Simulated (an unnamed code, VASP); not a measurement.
PbS: VASP beside the unnamed code

File INCAR:

```
SYSTEM = PbS
PREC = Accurate
ENCUT = 520
EDIFF = 1E-6
ISMEAR = 0
SIGMA = 0.05
LREAL = .False.
LASPH = .True.
NELM = 80
ALGO = Normal
ISIF = 2
LWAVE = .False.
LCHARG = .False.
GGA = PE
NBANDS = 17
```

Contents of KPOINTS:

```
Automatic mesh
0
Gamma
  9 9 9
  0 0 0
```

Contents of POSCAR:

```
PbS
1.0
    2.1126617058      1.2197458045      3.4519162518
   -2.1126617058      1.2197458045      3.4519162518
    0.0000000000     -2.4394916091      3.4519162518
Pb S
1 1
Direct
    0.9805657800      0.9805657800      0.9805657800
    0.4987023774      0.4513687226      0.4750355500
```

Input for the unnamed code:

```yaml
crystal:
  lattice:
    - [2.1126617058, 1.2197458045, 3.4519162518]
    - [-2.1126617058, 1.2197458045, 3.4519162518]
    - [0.0, -2.4394916091, 3.4519162518]
  atoms:
    - { symbol: Pb, position: [0.98056578, 0.98056578, 0.98056578] }
    - { symbol: S, position: [0.4987023774, 0.4513687226, 0.47503555] }
basis:
  ecutwfc: 420
  fft_grid_basis: typed
kpoints:
  mp_grid: { grid: [9, 9, 9] }
hamiltonian:
  xc: pbe
scf:
  occupations: { method: gaussian, width: 0.05 }
output:
  forces: true
  stress: true
  eigenvalues: true
  bader: true
  write_density: true
  volumetric_format: npy
```

Alike in both runs: task single point; functional PBE; k mesh 9 × 9 × 9; occupations gaussian, width 0.05 eV; no spin polarisation.

```csv
,VASP,unnamed code
version,VASP 6.6.1,unnamed code
potentials or method,"VASP PAW PBE potentials, release 64 (Pb_d, S)","scalar-relativistic, plane waves, PAW"
plane-wave cutoff (eV),520,420
valence electrons in the cell,20,20
```

```tsv
	VASP	unnamed code	unnamed code less VASP
gap on the k mesh at the Fermi level (eV)	0.83	0.83	-0.003
pressure (GPa)	1.0	1.1	+0.08
traceless stress, the component that is largest in VASP (GPa)	-0.16	-0.16	+0.001
rms of the force components (eV/Å)	0.033	0.032	-0.0007
```

Atom by atom the forces differ by 0.001 eV/Å (rms over components). With one functional, cell and mesh, what is left measures potentials, basis and numerics.

Neither program's run includes spin-orbit coupling.

How long it took:

|  | VASP | unnamed code |
| --- | --- | --- |
| wall time | not given | 29 s |
| run on | 1 core | 1 thread |
| processor | Intel Xeon Platinum 8488C (Sapphire Rapids) | Intel Xeon Platinum 8488C (Sapphire Rapids) |
| launch command | `mpirun -np 1 vasp_std > vasp.out` | `dft run input.yaml --threads 1 --pin off --max-ram 2560MiB --backend cpu --events-out ev --progress --plain --runs-dir out` |

Each time is that of a single run on a shared host, so it is rough. A time includes anything else that the run computed. The unnamed code was a development build.
